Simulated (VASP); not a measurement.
# SiSe4 (Pm-3m) in VASP: single point with PBE

Aim: the single point of SiSe4 with PBE.

Program: VASP 6.6.1. These are calculated values, not measurements. Logs are shortened: lines on timing, memory, paths and dates and some standing lists are left out, and cuts for length are marked.

## (1) The cell of the first run

Symmetry: Pm-3m, No. 221, cubic system. Conventional cell: a = 5.007 Å, b = 5.007 Å, c = 5.007 Å, α = 90.00°, β = 90.00°, γ = 90.00°. Si (site symmetry m-3m) has 6 Se at 2.50 Å within 3.3 Å. Within 3.3 Å of Se (site symmetry 4/mmm) lie 2 Si at 2.50 Å. Se (site symmetry m-3m) has 12 Se at 3.54 Å and 8 Si at 4.34 Å within 4.7 Å.

The cell was generated, and may not be a known phase.

## (2) Single point, PBE

Contents of INCAR:

```
  PREC = Accurate
  ENCUT = 500
  EDIFF = 1E-6
  ISMEAR = 0
  SIGMA = 0.1
  LREAL = False
  LASPH = True
  NELM = 120
  ALGO = Normal
  ISIF = 2
  LWAVE = False
  LCHARG = True
  GGA = PE
  LELF = True
  LVHAR = True
  NBANDS = 22
  GGA_COMPAT = False
```

Contents of KPOINTS:

```
regular mesh
0
Gamma
  4 4 4
```

Contents of POSCAR:

```
SiSe4
1.0
    5.0072244900      0.0000000000      0.0000000000
    0.0000000000      5.0072244900      0.0000000000
    0.0000000000      0.0000000000      5.0072244900
Si Se
1 4
Direct
    0.0000000000      0.0000000000      0.0000000000
    0.5000000000      0.0000000000      0.0000000000
    0.0000000000      0.5000000000      0.0000000000
    0.0000000000      0.0000000000      0.5000000000
    0.5000000000      0.5000000000      0.5000000000
```

Potentials or basis: VASP PAW PBE potentials, release 64 (Si, Se).

On the command line:

```bash
$ cat potpaw_PBE.64/Si/POTCAR potpaw_PBE.64/Se/POTCAR > POTCAR
$ mpirun -np 1 vasp_std > vasp.out
```

OUTCAR:

```text
PREC = Accurate
   ENCUT = 500
   EDIFF = 1E-6
   ISMEAR = 0
   LREAL = False
   LASPH = True
   NELM = 120
   ISIF = 2
   GGA = PE

 ion  position               nearest neighbor table
   1  0.000  0.000  0.000-   2 2.50   3 2.50   4 2.50   4 2.50   3 2.50   2 2.50
   2  0.500  0.000  0.000-   1 2.50   1 2.50
   3  0.000  0.500  0.000-   1 2.50   1 2.50
   4  0.000  0.000  0.500-   1 2.50   1 2.50
   5  0.500  0.500  0.500-

  LATTYP: Found a simple cubic cell.
 ALAT       =     5.0072244900

  Lattice vectors:

 A1 = (   5.0072244900,   0.0000000000,   0.0000000000)
 A2 = (   0.0000000000,   5.0072244900,   0.0000000000)
 A3 = (   0.0000000000,   0.0000000000,   5.0072244900)

Analysis of symmetry for initial positions (statically):
=====================================================================
 Subroutine PRICEL returns:
 Original cell was already a primitive cell.

 Routine SETGRP: Setting up the symmetry group for a
 simple cubic supercell.

 Subroutine GETGRP returns: Found 48 space group operations
 (whereof 48 operations were pure point group operations)
 out of a pool of 48 trial point group operations.

The static configuration has the point symmetry O_h .

Analysis of symmetry for dynamics (positions and initial velocities):
=====================================================================
 Subroutine PRICEL returns:
 Original cell was already a primitive cell.

 Routine SETGRP: Setting up the symmetry group for a
 simple cubic supercell.

 Subroutine GETGRP returns: Found 48 space group operations
 (whereof 48 operations were pure point group operations)
 out of a pool of 48 trial point group operations.

The dynamic configuration has the point symmetry O_h .

 Subroutine INISYM returns: Found 48 space group operations
 (whereof 48 operations are pure point group operations),
 and found     1 'primitive' translations

----------------------------------------------------------------------------------------

                                     Primitive cell

  volume of cell :     125.5426

  direct lattice vectors                    reciprocal lattice vectors
     5.007224490  0.000000000  0.000000000     0.199711437  0.000000000  0.000000000
     0.000000000  5.007224490  0.000000000     0.000000000  0.199711437  0.000000000
     0.000000000  0.000000000  5.007224490     0.000000000  0.000000000  0.199711437

  length of vectors
     5.007224490  5.007224490  5.007224490     0.199711437  0.199711437  0.199711437

  position of ions in fractional coordinates (direct lattice)
     0.000000000  0.000000000  0.000000000
     0.500000000  0.000000000  0.000000000
     0.000000000  0.500000000  0.000000000
     0.000000000  0.000000000  0.500000000
     0.500000000  0.500000000  0.500000000

  ion indices of the primitive-cell ions
   primitive index   ion index
                 1           1
                 2           2
                 3           3
                 4           4
                 5           5

----------------------------------------------------------------------------------------

 KPOINTS: regular mesh

Automatic generation of k-mesh.
 Grid dimensions read from file:
 generate k-points for:    4    4    4

 Generating k-lattice:

  Cartesian coordinates                     Fractional coordinates (reciprocal lattice)
     0.049927859  0.000000000  0.000000000     0.250000000  0.000000000  0.000000000
     0.000000000  0.049927859  0.000000000     0.000000000  0.250000000  0.000000000
     0.000000000  0.000000000  0.049927859     0.000000000  0.000000000  0.250000000

  Length of vectors
     0.049927859  0.049927859  0.049927859

  Shift w.r.t. Gamma in fractional coordinates (k-lattice)
     0.000000000  0.000000000  0.000000000

 Subroutine IBZKPT returns following result:
 ===========================================

 Found     10 irreducible k-points:

 Following reciprocal coordinates:
            Coordinates               Weight
  0.000000  0.000000  0.000000      1.000000
  0.250000  0.000000  0.000000      6.000000
  0.500000  0.000000  0.000000      3.000000
  0.250000  0.250000  0.000000     12.000000
  0.500000  0.250000  0.000000     12.000000
  0.500000  0.500000  0.000000      3.000000
  0.250000  0.250000  0.250000      8.000000
  0.500000  0.250000  0.250000     12.000000
  0.500000  0.500000  0.250000      6.000000
  0.500000  0.500000  0.500000      1.000000
   k-points           NKPTS =     10   k-points in BZ     NKDIM =     10   number of bands    NBANDS=     22
   number of dos      NEDOS =    301   number of ions     NIONS =      5
   total plane-waves  NPLWV =  64000
   dimension x,y,z NGX =    40 NGY =   40 NGZ =   40
   dimension x,y,z NGXF=    80 NGYF=   80 NGZF=   80
   ions per type =               1   4
   NGX,Y,Z   is equivalent  to a cutoff of  13.28, 13.28, 13.28 a.u.
   NGXF,Y,Z  is equivalent  to a cutoff of  26.56, 26.56, 26.56 a.u.
 SYSTEM =  unknown system
   PREC   = accura    normal or accurate (medium, high low for compatibility)
   ISTART =      0    job   : 0-new  1-cont  2-samecut
   ICHARG =      2    charge: 1-file 2-atom 10-const
   ISPIN  =      1    spin polarized calculation?
   LNONCOLLINEAR =      F non collinear calculations
   LSORBIT =      F    spin-orbit coupling
   LASPH  =      T    aspherical Exc in radial PAW
   ENCUT  =  500.0 eV  36.75 Ry    6.06 a.u.   9.13  9.13  9.13*2*pi/ulx,y,z
   NELM   =    120;   NELMIN=  2; NELMDL= -5     # of ELM steps
   EDIFF  = 0.1E-05   stopping-criterion for ELM
   LREAL  =      F    real-space projection
[... 7 lines left out ...]
   TEBEG  =    0.0;   TEEND  =   0.0 temperature during run
   PSTRESS=    0.0 pullay stress
   NELECT =      28.0000    total number of electrons
   NUPDOWN=      -1.0000    fix difference up-down
   EMIN   =  10.00;   EMAX   =-10.00  energy-range for DOS
   EFERMI =   0.00;   METHOD = LEGACY
   ISMEAR =     0;   SIGMA  =   0.10  broadening in eV -4-tet -1-fermi 0-gaus
   EFERMI_NEDOS =   21; number of points for ismear=-14 and -15
   IALGO  =     38    algorithm
   IMIX   =      4    mixing-type and parameters
     AMIX     =   0.40;   BMIX     =  1.00
     AMIX_MAG =   1.60;   BMIX_MAG =  1.00
  volume/ion in A,a.u.               =      25.11       169.44
  Fermi-wavevector in a.u.,A,eV,Ry     =   0.992805  1.876129 13.410732  0.985661
  Thomas-Fermi vector in A             =   2.124642
   LORBIT       =      0    0 simple, 1 ext, 2 COOP (PROOUT), +10 PAW based schemes
   GGA     = PE    functional components
   LHFCALC =     F    Hartree Fock is set to
   AEXX    =    0.0000 exact exchange contribution
   IVDW    =     0    specifies the selected vdW correction
   LEPSILON=     F    determine dielectric tensor
   LRPA    =     F    only Hartree local field effects (RPA)
 non-spin polarized calculation
 Gauss-broadening in eV      SIGMA  =   0.10
  energy-cutoff  :      500.00
  volume of cell :      125.54
 maximum number of plane-waves:      3218
 NGX is ok and might be reduce to    40

 number of electron      27.9999992 magnetization

 Free energy of the ion-electron system (eV)
  ---------------------------------------------------
  ext. energy  EPLUGINS =         0.00000000
  ---------------------------------------------------
  free energy    TOTEN  =       -16.36327947 eV

  energy without entropy =      -16.32127186  energy(sigma->0) =      -16.34227566

 E-fermi :   2.8465     XC(G=0):  -9.2961

 val. band max:        2.7962626358   @ k =   0.5000   0.2500   0.2500
 cond. band min:       2.9146677838   @ k =   0.5000   0.2500   0.2500
 fundamental gap:      0.1184051480
 Fermi energy:         2.8464791628

 k-point     1 :       0.0000    0.0000    0.0000
  band No.  band energies     occupation
      1     -11.4419      2.00000
      2      -8.9759      2.00000
      3      -8.9759      2.00000
      4      -8.8235      2.00000
      5      -2.6336      2.00000
      6      -2.6336      2.00000
[... 14 lines left out ...]
     21       8.6295      0.00000
     22       8.6295      0.00000

 k-point     2 :       0.2500    0.0000    0.0000
  band No.  band energies     occupation
      1     -11.2092      2.00000
      2      -9.3914      2.00000
      3      -8.9651      2.00000
      4      -8.8073      2.00000
      5      -3.1608      2.00000
      6      -2.4757      2.00000
[... 14 lines left out ...]
     21       9.1580      0.00000
     22       9.4980      0.00000

 k-point     3 :       0.5000    0.0000    0.0000
  band No.  band energies     occupation
      1     -10.8049      2.00000
      2      -9.9825      2.00000
      3      -8.9541      2.00000
      4      -8.7658      2.00000
      5      -3.5007      2.00000
      6      -2.2819      2.00000
[... 14 lines left out ...]
     21      11.0877      0.00000
     22      11.2472      0.00000

 k-point     4 :       0.2500    0.2500    0.0000
  band No.  band energies     occupation
      1     -10.9796      2.00000
      2      -9.3888      2.00000
      3      -9.2401      2.00000
      4      -8.8577      2.00000
      5      -4.1201      2.00000
      6      -2.3264      2.00000
[... 14 lines left out ...]
     21       9.4256      0.00000
     22       9.4456      0.00000

 k-point     5 :       0.5000    0.2500    0.0000
  band No.  band energies     occupation
      1     -10.5724      2.00000
      2      -9.8726      2.00000
      3      -9.2198      2.00000
      4      -8.8873      2.00000
      5      -4.5465      2.00000
      6      -2.1462      2.00000
[... 14 lines left out ...]
     21      10.7372      0.00000
     22      11.4911      0.00000

 k-point     6 :       0.5000    0.5000    0.0000
  band No.  band energies     occupation
      1     -10.1139      2.00000
      2      -9.7239      2.00000
      3      -9.7239      2.00000
      4      -9.0482      2.00000
      5      -5.0189      2.00000
      6      -1.9865      2.00000
[... 14 lines left out ...]
     21      11.3873      0.00000
     22      11.7776      0.00000

 k-point     7 :       0.2500    0.2500    0.2500
  band No.  band energies     occupation
      1     -10.7561      2.00000
      2      -9.3695      2.00000
      3      -9.3695      2.00000
      4      -8.9601      2.00000
      5      -4.9908      2.00000
      6      -1.1101      2.00000
[... 14 lines left out ...]
     21       9.5062      0.00000
     22       9.5062      0.00000

 k-point     8 :       0.5000    0.2500    0.2500
  band No.  band energies     occupation
      1     -10.3540      2.00000
      2      -9.7942      2.00000
      3      -9.3498      2.00000
      4      -8.9459      2.00000
      5      -5.4879      2.00000
      6      -0.7973      2.00000
[... 14 lines left out ...]
     21      10.5712      0.00000
     22      10.6936      0.00000

 k-point     9 :       0.5000    0.5000    0.2500
  band No.  band energies     occupation
      1      -9.9219      2.00000
      2      -9.6994      2.00000
      3      -9.6994      2.00000
      4      -9.0216      2.00000
      5      -6.0658      2.00000
      6      -0.7846      2.00000
[... 14 lines left out ...]
     21      10.8974      0.00000
     22      11.2712      0.00000

 k-point    10 :       0.5000    0.5000    0.5000
  band No.  band energies     occupation
      1      -9.6744      2.00000
      2      -9.6744      2.00000
      3      -9.6744      2.00000
      4      -8.9944      2.00000
      5      -6.8432      2.00000
      6      -1.2054      2.00000
[... 14 lines left out ...]
     21       9.9433      0.00000
     22      10.6641      0.00000

------------------------ aborting loop because EDIFF is reached ----------------------------------------

  FORCE on cell =-STRESS in cart. coord.  units (eV):
  Direction    XX          YY          ZZ          XY          YZ          ZX
  --------------------------------------------------------------------------------------
  -------------------------------------------------------------------------------------
  Total       -3.4846761     -3.4846761     -3.4846761      0.0000000      0.0000000     -0.0000000
  in kB      -44.4715035    -44.4715035    -44.4715035      0.0000000      0.0000000     -0.0000000
  external PRESSURE =     -44.4715035 kB  Pullay stress =       0.0000000 kB

 VOLUME and BASIS-vectors are now :
 -----------------------------------------------------------------------------
  energy-cutoff  :      500.00
  volume of cell :      125.54
      direct lattice vectors                 reciprocal lattice vectors
     5.007224490  0.000000000  0.000000000     0.199711437  0.000000000  0.000000000
     0.000000000  5.007224490  0.000000000     0.000000000  0.199711437  0.000000000
     0.000000000  0.000000000  5.007224490     0.000000000  0.000000000  0.199711437

 POSITION                                       TOTAL-FORCE (eV/Angst)
 -----------------------------------------------------------------------------------
      0.00000      0.00000      0.00000         0.000000      0.000000      0.000000
      2.50361      0.00000      0.00000         0.000000      0.000000      0.000000
      0.00000      2.50361      0.00000         0.000000      0.000000      0.000000
      0.00000      0.00000      2.50361         0.000000      0.000000      0.000000
      2.50361      2.50361      2.50361         0.000000      0.000000      0.000000
 -----------------------------------------------------------------------------------
    total drift:                                0.000000      0.000000     -0.000000

  FREE ENERGIE OF THE ION-ELECTRON SYSTEM (eV)
  ---------------------------------------------------
  free  energy   TOTEN  =       -16.3632794666 eV

  energy  without entropy=      -16.3212718633  energy(sigma->0) =      -16.34227566
```

Run time: 22 s. Hardware: 1 thread of Intel Xeon 8481C, shared host; peak memory 0.24 GiB.

Results:

```
Free energy            : -16.3633 eV
Pressure               : -4.4 GPa
Band gap on the k mesh : zero (bands 14 and 15 overlap by 0.78 eV)
```

Levels at points of the mesh, in eV from the Fermi level:
```csv
k point,band 10,band 11,band 12,band 13,band 14,band 15,band 16,band 17,band 18,band 19
"(0.00, 0.00, 0.00)",-1.76,-1.76,-0.66,-0.66,-0.66,1.05,1.05,1.05,4.98,4.98
"(0.50, 0.00, 0.00)",-1.85,-1.29,-1.17,-0.56,-0.56,0.15,0.15,1.14,2.89,5.48
"(0.50, 0.50, 0.00)",-1.59,-1.59,-1.38,-1.17,0.21,0.21,0.66,2.60,2.69,2.69
"(0.50, 0.50, 0.50)",-1.35,0.58,0.58,0.58,0.70,0.70,0.70,1.75,1.75,1.75
```

Caveat: the cell stands under tension.

The gap in the log of VASP goes by the Fermi energy; the results here count the filled bands.